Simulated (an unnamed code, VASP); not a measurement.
## Zr2OF2: VASP beside the unnamed code

```
Zr O F
1.0
     6.24222    0.00000    0.00000
     0.00000    6.24222    0.00000
     0.00000    0.00000    3.49646
Zr O F
4 2 4
Direct
  0.62113 0.12113 0.00000
  0.37887 0.87887 0.00000
  0.87887 0.62113 0.00000
  0.12113 0.37887 0.00000
  0.00000 0.00000 0.00000
  0.50000 0.50000 0.00000
  0.17914 0.67914 0.50000
  0.82086 0.32086 0.50000
  0.32086 0.17914 0.50000
  0.67914 0.82086 0.50000
```

Change from the starting cell: species swapped into the Y2InGe2 type (P4/mbm, No. 127).

Alike in both runs: task single point; functional PBE; k mesh 4 × 4 × 6; occupations gaussian, width 0.1 eV; no spin polarisation.

|  | VASP | unnamed code |
| --- | --- | --- |
| version | VASP 6.6.1 | unnamed code |
| potentials or method | VASP PAW PBE potentials, release 64 (Zr_sv, O, F) | scalar-relativistic, plane waves, PAW |
| plane-wave cutoff (eV) | 520 | 420 |
| valence electrons in the cell | 88 | 88 |

```tsv
	VASP	unnamed code	unnamed code less VASP
gap on the k mesh at the Fermi level (eV)	none	none	-
pressure (GPa)	2.4	2.1	-0.32
traceless stress, the component that is largest in VASP (GPa)	9.87	10.34	+0.467
rms of the force components (eV/Å)	3.289	3.202	-0.0867
```

Atom by atom the forces differ by 0.087 eV/Å (rms over components). A gap of «none» marks a metal or a gap that the smearing closes.

Cost of the runs:

|  | VASP | unnamed code |
| --- | --- | --- |
| wall time | not given | 14 s |
| run on | 1 core | 1 thread |
| processor | virtual AMD Turin | Arm Neoverse V1 |
| launch command | `mpirun -np 1 vasp_std > vasp.out` | `dft run input.yaml --threads 1 --pin off --max-ram 2560MiB --backend cpu --events-out ev --progress --plain --runs-dir out` |

Each run was timed once on a host shared with other jobs, which can slow it. A run may also have computed things that aren't shown. The unnamed code was a development build.
